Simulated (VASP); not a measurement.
# Si (a cell with a defect) in VASP: single point with PBEsol

Aim: the single point of Si (a cell with a defect) with PBEsol.

Everything below comes from runs of VASP 6.6.1. Logs are shortened: lines on timing, memory, paths and dates and some standing lists are left out, and cuts for length are marked.

## 1. The cell of the first run

The cell holds a defect, 17 atoms: a = 7.679 Å, b = 7.679 Å, c = 7.679 Å, α = 60.00°, β = 60.00°, γ = 60.00°.

## 2. Single point, PBEsol

Contents of INCAR:

```
SYSTEM = Si
  ALGO = Normal
  EDIFF = 1E-6
  ENCUT = 400
  GGA = PS
  GGA_COMPAT = .False.
  ISIF = 2
  ISMEAR = 0
  LASPH = .True.
  LCHARG = .False.
  LREAL = .False.
  LWAVE = .False.
  NBANDS = 48
  NELM = 120
  PREC = Accurate
  SIGMA = 0.05
```

Contents of KPOINTS:

```
k-points
0
Gamma
  2 2 2
  0 0 0
```

Contents of POSCAR:

```
Si
1.0
    0.0000000000      5.4300000000      5.4300000000
    5.4300000000      0.0000000000      5.4300000000
    5.4300000000      5.4300000000      0.0000000000
Si
17
Direct
    0.0070794659      0.0076059853     -0.0241326888
    0.1256290055      0.1259249540      0.1106063536
   -0.0201361878     -0.0197954880      0.4803533149
    0.1060544199      0.1064043278      0.6065656538
    0.0172273481      0.4965201657     -0.0033350829
    0.1555503683      0.6134518416      0.1136958564
    0.0070332413      0.4757155617      0.5078061694
    0.1256349908      0.6104622468      0.6260705341
    0.4962188766      0.0175378453     -0.0033131676
    0.6130290976      0.1558972376      0.1138121547
    0.4753860958      0.0074684162      0.5077150092
    0.6101332413      0.1259595764      0.6260995396
    0.5222143646      0.5225913444      0.0227640884
    0.6497385820      0.6500500000      0.1502008287
    0.4962216390      0.4965444751      0.5176872007
    0.6130783610      0.6136174033      0.6560564457
    0.8064259669      0.8065316759      0.3065795580
```

Potentials or basis: VASP PAW PBE potentials, release 64 (Si).

Run with:

```
cat potpaw_PBE.64/Si/POTCAR > POTCAR
mpirun -np 1 vasp_std > vasp.out
```

OUTCAR:

```text
SYSTEM = Si
   EDIFF = 1E-6
   ENCUT = 400
   GGA = PS
   ISIF = 2
   ISMEAR = 0
   LASPH = .True.
   LREAL = .False.
   NELM = 120
   PREC = Accurate

 ion  position               nearest neighbor table
   1  0.007  0.008  0.976-   2 2.33   4 2.34  17 2.40  10 2.48   6 2.48
   2  0.126  0.126  0.111-   9 2.33   5 2.33   1 2.33   3 2.34
   3  0.980  0.980  0.480-  12 2.34   8 2.34   2 2.34   4 2.37
   4  0.106  0.106  0.607-   1 2.34   7 2.34  11 2.34   3 2.37
   5  0.017  0.497  0.997-   8 2.33   2 2.33   6 2.34  14 2.34
   6  0.156  0.613  0.114-   5 2.34  13 2.34  17 2.41   7 2.48   1 2.48
   7  0.007  0.476  0.508-   8 2.33   4 2.34  17 2.40  16 2.48   6 2.48
   8  0.126  0.610  0.626-  15 2.33   5 2.33   7 2.33   3 2.34
   9  0.496  0.018  0.997-  12 2.33   2 2.33  10 2.34  14 2.34
  10  0.613  0.156  0.114-   9 2.34  13 2.34  17 2.42  11 2.48   1 2.48
  11  0.475  0.007  0.508-  12 2.33   4 2.34  17 2.40  16 2.47  10 2.48
  12  0.610  0.126  0.626-  15 2.33   9 2.33  11 2.33   3 2.34
  13  0.522  0.523  0.023-   6 2.34  10 2.34  16 2.34  14 2.40
  14  0.650  0.650  0.150-  15 2.34   9 2.34   5 2.34  13 2.40  17 2.94
  15  0.496  0.497  0.518-  12 2.33   8 2.33  16 2.34  14 2.34
  16  0.613  0.614  0.656-  15 2.34  13 2.34  17 2.42  11 2.47   7 2.48
  17  0.806  0.807  0.307-   1 2.40   7 2.40  11 2.40   6 2.41  10 2.42  16 2.42  14 2.94

  LATTYP: Found a face centered cubic cell.
 ALAT       =    10.8600000000

  Lattice vectors:

 A1 = (   0.0000000000,   5.4300000000,   5.4300000000)
 A2 = (   5.4300000000,   0.0000000000,   5.4300000000)
 A3 = (   5.4300000000,   5.4300000000,   0.0000000000)

Analysis of symmetry for initial positions (statically):
=====================================================================
 Subroutine PRICEL returns:
 Original cell was already a primitive cell.

 Routine SETGRP: Setting up the symmetry group for a
 face centered cubic supercell.

 Subroutine GETGRP returns: Found  1 space group operations
 (whereof  1 operations were pure point group operations)
 out of a pool of 48 trial point group operations.

The static configuration has the point symmetry C_1 .

Analysis of symmetry for dynamics (positions and initial velocities):
=====================================================================
 Subroutine PRICEL returns:
 Original cell was already a primitive cell.

 Routine SETGRP: Setting up the symmetry group for a
 face centered cubic supercell.

 Subroutine GETGRP returns: Found  1 space group operations
 (whereof  1 operations were pure point group operations)
 out of a pool of 48 trial point group operations.

The dynamic configuration has the point symmetry C_1 .

 Subroutine INISYM returns: Found  1 space group operations
 (whereof  1 operations are pure point group operations),
 and found     1 'primitive' translations

----------------------------------------------------------------------------------------

                                     Primitive cell

  volume of cell :     320.2060

  direct lattice vectors                    reciprocal lattice vectors
     0.000000000  5.430000000  5.430000000    -0.092081031  0.092081031  0.092081031
     5.430000000  0.000000000  5.430000000     0.092081031 -0.092081031  0.092081031
     5.430000000  5.430000000  0.000000000     0.092081031  0.092081031 -0.092081031

  length of vectors
     7.679179644  7.679179644  7.679179644     0.159489025  0.159489025  0.159489025

  position of ions in fractional coordinates (direct lattice)
     0.007079466  0.007605985  0.975867311
     0.125629006  0.125924954  0.110606354
     0.979863812  0.980204512  0.480353315
     0.106054420  0.106404328  0.606565654
     0.017227348  0.496520166  0.996664917
     0.155550368  0.613451842  0.113695856
[... 9 lines left out ...]
     0.613078361  0.613617403  0.656056446
     0.806425967  0.806531676  0.306579558

  ion indices of the primitive-cell ions
   primitive index   ion index
                 1           1
                 2           2
                 3           3
                 4           4
                 5           5
                 6           6
[... 9 lines left out ...]
                16          16
                17          17

----------------------------------------------------------------------------------------

 KPOINTS: k-points

Automatic generation of k-mesh.
 Grid dimensions read from file:
 generate k-points for:    2    2    2

 Generating k-lattice:

  Cartesian coordinates                     Fractional coordinates (reciprocal lattice)
    -0.046040516  0.046040516  0.046040516     0.500000000  0.000000000  0.000000000
     0.046040516 -0.046040516  0.046040516     0.000000000  0.500000000  0.000000000
     0.046040516  0.046040516 -0.046040516     0.000000000  0.000000000  0.500000000

  Length of vectors
     0.079744512  0.079744512  0.079744512

  Shift w.r.t. Gamma in fractional coordinates (k-lattice)
     0.000000000  0.000000000  0.000000000

 Subroutine IBZKPT returns following result:
 ===========================================

 Found      8 irreducible k-points:

 Following reciprocal coordinates:
            Coordinates               Weight
  0.000000  0.000000  0.000000      1.000000
  0.500000  0.000000  0.000000      1.000000
  0.000000  0.500000  0.000000      1.000000
  0.000000  0.000000  0.500000      1.000000
  0.500000  0.500000  0.500000      1.000000
  0.500000  0.500000  0.000000      1.000000
  0.000000  0.500000  0.500000      1.000000
  0.500000  0.000000  0.500000      1.000000
   k-points           NKPTS =      8   k-points in BZ     NKDIM =      8   number of bands    NBANDS=     48
   number of dos      NEDOS =    301   number of ions     NIONS =     17
   total plane-waves  NPLWV = 125000
   dimension x,y,z NGX =    50 NGY =   50 NGZ =   50
   dimension x,y,z NGXF=   100 NGYF=  100 NGZF=  100
   ions per type =              17
   NGX,Y,Z   is equivalent  to a cutoff of  10.82, 10.82, 10.82 a.u.
   NGXF,Y,Z  is equivalent  to a cutoff of  21.65, 21.65, 21.65 a.u.
 SYSTEM =  Si
   PREC   = accura    normal or accurate (medium, high low for compatibility)
   ISTART =      0    job   : 0-new  1-cont  2-samecut
   ICHARG =      2    charge: 1-file 2-atom 10-const
   ISPIN  =      1    spin polarized calculation?
   LNONCOLLINEAR =      F non collinear calculations
   LSORBIT =      F    spin-orbit coupling
   LASPH  =      T    aspherical Exc in radial PAW
   ENCUT  =  400.0 eV  29.40 Ry    5.42 a.u.  12.52 12.52 12.52*2*pi/ulx,y,z
   NELM   =    120;   NELMIN=  2; NELMDL= -5     # of ELM steps
   EDIFF  = 0.1E-05   stopping-criterion for ELM
   LREAL  =      F    real-space projection
   EDIFFG = 0.1E-04   stopping-criterion for IOM
   NSW    =      0    number of steps for IOM
   IBRION =     -1    ionic relax: 0-MD 1-quasi-New 2-CG
   NFREE  =      0    steps in history (QN), initial steepest desc. (CG)
   ISIF   =      2    stress and relaxation
   ISYM   =      2    0-nonsym 1-usesym 2-fastsym
   POTIM  = 0.5000    time-step for ionic-motion
   TEBEG  =    0.0;   TEEND  =   0.0 temperature during run
   PSTRESS=    0.0 pullay stress
   NELECT =      68.0000    total number of electrons
   NUPDOWN=      -1.0000    fix difference up-down
   EMIN   =  10.00;   EMAX   =-10.00  energy-range for DOS
   EFERMI =   0.00;   METHOD = LEGACY
   ISMEAR =     0;   SIGMA  =   0.05  broadening in eV -4-tet -1-fermi 0-gaus
   EFERMI_NEDOS =   21; number of points for ismear=-14 and -15
   IALGO  =     38    algorithm
   IMIX   =      4    mixing-type and parameters
     AMIX     =   0.40;   BMIX     =  1.00
     AMIX_MAG =   1.60;   BMIX_MAG =  1.00
  volume/ion in A,a.u.               =      18.84       127.11
  Fermi-wavevector in a.u.,A,eV,Ry     =   0.976715  1.845724 12.979587  0.953973
  Thomas-Fermi vector in A             =   2.107356
   LORBIT       =      0    0 simple, 1 ext, 2 COOP (PROOUT), +10 PAW based schemes
   GGA     = PS    functional components
   LHFCALC =     F    Hartree Fock is set to
   AEXX    =    0.0000 exact exchange contribution
   IVDW    =     0    specifies the selected vdW correction
   LEPSILON=     F    determine dielectric tensor
   LRPA    =     F    only Hartree local field effects (RPA)
 non-spin polarized calculation
 Gauss-broadening in eV      SIGMA  =   0.05
  energy-cutoff  :      400.00
  volume of cell :      320.21
 maximum number of plane-waves:      5817
   NGX = 25   NGY = 25   NGZ = 25

 number of electron      68.0000000 magnetization

 Free energy of the ion-electron system (eV)
  ---------------------------------------------------
  ext. energy  EPLUGINS =         0.00000000
  ---------------------------------------------------
  free energy    TOTEN  =       -93.62717072 eV

  energy without entropy =      -93.62453508  energy(sigma->0) =      -93.62585290

 E-fermi :   6.5486     XC(G=0):  -9.8260

 val. band max:        6.4943130943   @ k =   0.5000   0.5000   0.5000
 cond. band min:       6.6125731324   @ k =   0.0000   0.0000   0.0000
 fundamental gap:      0.1182600381
 Fermi energy:         6.5485625001

 k-point     1 :       0.0000    0.0000    0.0000
  band No.  band energies     occupation
      1      -6.2745      2.00000
      2      -3.9029      2.00000
      3      -3.6794      2.00000
      4      -3.6794      2.00000
      5      -3.4039      2.00000
      6      -2.5828      2.00000
[... 38 lines left out ...]
     45       8.5844      0.00000
     46       8.7718      0.00000

 k-point     2 :       0.5000    0.0000    0.0000
  band No.  band energies     occupation
      1      -5.7950      2.00000
      2      -5.0554      2.00000
      3      -3.6063      2.00000
      4      -3.4928      2.00000
      5      -3.2413      2.00000
      6      -3.0530      2.00000
[... 38 lines left out ...]
     45       9.4527      0.00000
     46      10.0055      0.00000

 k-point     3 :       0.0000    0.5000    0.0000
  band No.  band energies     occupation
      1      -5.7950      2.00000
      2      -5.0554      2.00000
      3      -3.6063      2.00000
      4      -3.4927      2.00000
      5      -3.2412      2.00000
      6      -3.0531      2.00000
[... 38 lines left out ...]
     45       9.4526      0.00000
     46      10.0053      0.00000

 k-point     4 :       0.0000    0.0000    0.5000
  band No.  band energies     occupation
      1      -5.7950      2.00000
      2      -5.0554      2.00000
      3      -3.6063      2.00000
      4      -3.4927      2.00000
      5      -3.2412      2.00000
      6      -3.0532      2.00000
[... 38 lines left out ...]
     45       9.4526      0.00000
     46      10.0052      0.00000

 k-point     5 :       0.5000    0.5000    0.5000
  band No.  band energies     occupation
      1      -5.8717      2.00000
      2      -4.9229      2.00000
      3      -3.4568      2.00000
      4      -3.4567      2.00000
      5      -3.3902      2.00000
      6      -3.0182      2.00000
[... 38 lines left out ...]
     45       9.7213      0.00000
     46       9.9733      0.00000

 k-point     6 :       0.5000    0.5000    0.0000
  band No.  band energies     occupation
      1      -5.6653      2.00000
      2      -4.7490      2.00000
      3      -4.1242      2.00000
      4      -3.9327      2.00000
      5      -3.8415      2.00000
      6      -3.6357      2.00000
[... 38 lines left out ...]
     45      10.2396      0.00000
     46      10.3423      0.00000

 k-point     7 :       0.0000    0.5000    0.5000
  band No.  band energies     occupation
      1      -5.6653      2.00000
      2      -4.7491      2.00000
      3      -4.1242      2.00000
      4      -3.9327      2.00000
      5      -3.8414      2.00000
      6      -3.6357      2.00000
[... 38 lines left out ...]
     45      10.2402      0.00000
     46      10.3421      0.00000

 k-point     8 :       0.5000    0.0000    0.5000
  band No.  band energies     occupation
      1      -5.6653      2.00000
      2      -4.7490      2.00000
      3      -4.1242      2.00000
      4      -3.9327      2.00000
      5      -3.8414      2.00000
      6      -3.6358      2.00000
[... 38 lines left out ...]
     45      10.2398      0.00000
     46      10.3422      0.00000
 [bands above 46 left out]

------------------------ aborting loop because EDIFF is reached ----------------------------------------

  FORCE on cell =-STRESS in cart. coord.  units (eV):
  Direction    XX          YY          ZZ          XY          YZ          ZX
  --------------------------------------------------------------------------------------
  -------------------------------------------------------------------------------------
  Total        5.0039746      5.0065418      5.0073923     -0.7338589     -0.7320983     -0.7330256
  in kB       25.0378018     25.0506467     25.0549022     -3.6719240     -3.6631147     -3.6677543
  external PRESSURE =      25.0477836 kB  Pullay stress =       0.0000000 kB

 VOLUME and BASIS-vectors are now :
 -----------------------------------------------------------------------------
  energy-cutoff  :      400.00
  volume of cell :      320.21
      direct lattice vectors                 reciprocal lattice vectors
     0.000000000  5.430000000  5.430000000    -0.092081031  0.092081031  0.092081031
     5.430000000  0.000000000  5.430000000     0.092081031 -0.092081031  0.092081031
     5.430000000  5.430000000  0.000000000     0.092081031  0.092081031 -0.092081031

 POSITION                                       TOTAL-FORCE (eV/Angst)
 -----------------------------------------------------------------------------------
      5.34026      5.33740      0.07974         0.002000      0.004258     -0.013967
      1.28437      1.28276      1.36594         0.004218      0.003473     -0.019698
      7.93083      7.92898     10.64317         0.016523      0.017181      0.017378
      3.87143      3.86953      1.15365        -0.010813     -0.010721     -0.010694
      8.10799      5.50544      2.78965         0.005245     -0.005889     -0.006199
      3.94841      1.46201      4.17568        -0.003037      0.014315      0.015106
[... 9 lines left out ...]
      6.89433      6.89140      6.66096         0.011952      0.014010     -0.000946
      6.04419      6.04362      8.75836        -0.004151     -0.014275     -0.018985
 -----------------------------------------------------------------------------------
    total drift:                                0.000094      0.000078      0.000075

  FREE ENERGIE OF THE ION-ELECTRON SYSTEM (eV)
  ---------------------------------------------------
  free  energy   TOTEN  =       -93.6271707214 eV

  energy  without entropy=      -93.6245350769  energy(sigma->0) =      -93.62585290
```

Run time: 1.7 min. Hardware: 1 thread of Intel Xeon (Emerald Rapids), shared host; peak memory 0.34 GiB.

What came out:

- Free energy: -93.6272 eV
- Pressure: 2.5 GPa
- Largest force: 0.029 eV/Å
- Band gap on the k mesh: 0.12 eV

Forces on the atoms (eV/Å):
```
Si   0.002  0.004 -0.014
Si   0.004  0.003 -0.020
Si   0.017  0.017  0.017
Si  -0.011 -0.011 -0.011
Si   0.005 -0.006 -0.006
Si  -0.003  0.014  0.015
Si   0.002 -0.015  0.005
Si   0.004 -0.020  0.003
Si  -0.006  0.005 -0.007
Si   0.012 -0.002  0.015
Si  -0.017  0.003  0.005
Si  -0.020  0.004  0.004
Si  -0.006 -0.007 -0.007
Si   0.014  0.014  0.015
Si  -0.006 -0.006  0.005
Si   0.012  0.014 -0.001
Si  -0.004 -0.014 -0.019
```

Levels at points of the mesh, in eV from the valence-band top:
| k point | band 30 | band 31 | band 32 | band 33 | band 34 | band 35 | band 36 | band 37 | band 38 | band 39 |
| --- | --- | --- | --- | --- | --- | --- | --- | --- | --- | --- |
| (0.00, 0.00, 0.00) | -1.23 | -1.02 | -0.47 | -0.47 | -0.28 | 0.12 | 0.12 | 0.44 | 0.44 | 0.98 |
| (0.50, 0.00, 0.00) | -1.24 | -1.17 | -1.13 | -0.64 | -0.13 | 0.43 | 0.78 | 1.08 | 1.26 | 1.49 |
| (0.00, 0.50, 0.00) | -1.24 | -1.17 | -1.12 | -0.64 | -0.13 | 0.44 | 0.78 | 1.08 | 1.26 | 1.49 |
| (0.00, 0.00, 0.50) | -1.24 | -1.17 | -1.12 | -0.64 | -0.13 | 0.44 | 0.78 | 1.08 | 1.26 | 1.49 |
| (0.50, 0.50, 0.50) | -1.17 | -1.17 | -1.03 | -1.03 | 0.00 | 0.54 | 0.54 | 1.39 | 1.39 | 1.40 |
| (0.50, 0.50, 0.00) | -1.64 | -1.63 | -1.47 | -0.30 | -0.05 | 0.63 | 1.60 | 1.65 | 1.78 | 2.12 |
| (0.00, 0.50, 0.50) | -1.64 | -1.63 | -1.47 | -0.30 | -0.05 | 0.63 | 1.60 | 1.65 | 1.78 | 2.12 |
| (0.50, 0.00, 0.50) | -1.64 | -1.63 | -1.47 | -0.30 | -0.05 | 0.63 | 1.60 | 1.65 | 1.78 | 2.12 |

Caveat: the k points lie up to 0.50 Å⁻¹ apart; the PAW data sets were made with another functional, which shifts forces and pressure a little.
